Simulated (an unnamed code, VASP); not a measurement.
**WSe2 in VASP and in the unnamed code**

```
Se W
1.0
     3.18947    0.00000    0.00000
    -1.59474    2.76217    0.00000
     0.00000    0.00000   24.76000
Se W
2 1
Direct
  0.66667 0.33333 0.30736
  0.66667 0.33333 0.44481
  0.33333 0.66667 0.37606
```

Alike in both runs: task single point; functional PBEsol; dispersion D4; k mesh 12 × 12 × 1; occupations gaussian, width 0.04 eV; no spin polarisation.

|  | VASP | unnamed code |
| --- | --- | --- |
| version | VASP 6.6.1 | unnamed code |
| potentials or method | VASP PAW PBE potentials, release 64 (Se, W_sv), cutoff 400 eV | scalar-relativistic, plane waves, PAW |
| valence electrons in the cell | 26 | 46 |

The unnamed code gave:

* gap on the k mesh at the Fermi level (eV): 1.55
* least direct gap on the mesh (eV): 2.06
* rms of the force components (eV/Å): 0.009

Q: Which values does VASP return?

A: gap on the k mesh at the Fermi level (eV): 1.55; least direct gap on the mesh (eV): 2.05; rms of the force components (eV/Å): 0.033.

VASP's potentials were made for PBE, not for PBEsol, and the unnamed code warns of the same on its side. VASP's potentials hold 26 valence electrons a cell and the unnamed code's 46, so a difference there can come from the potentials and not from the codes. The unnamed code's warnings: xc potential rough in thin density.

Neither program's run includes spin-orbit coupling.

Cost of the runs:

- unnamed code: 5.1 s of wall time on 2 threads of an Intel Xeon 6975P-C (Granite Rapids), started by `dft run input.yaml --threads 2 --pin off --max-ram 5120MiB --backend cpu --events-out ev --progress --plain --runs-dir out`.

Each run was timed once on a host shared with other jobs, which can slow it. A time includes anything else that the run computed. The unnamed code was a development build.
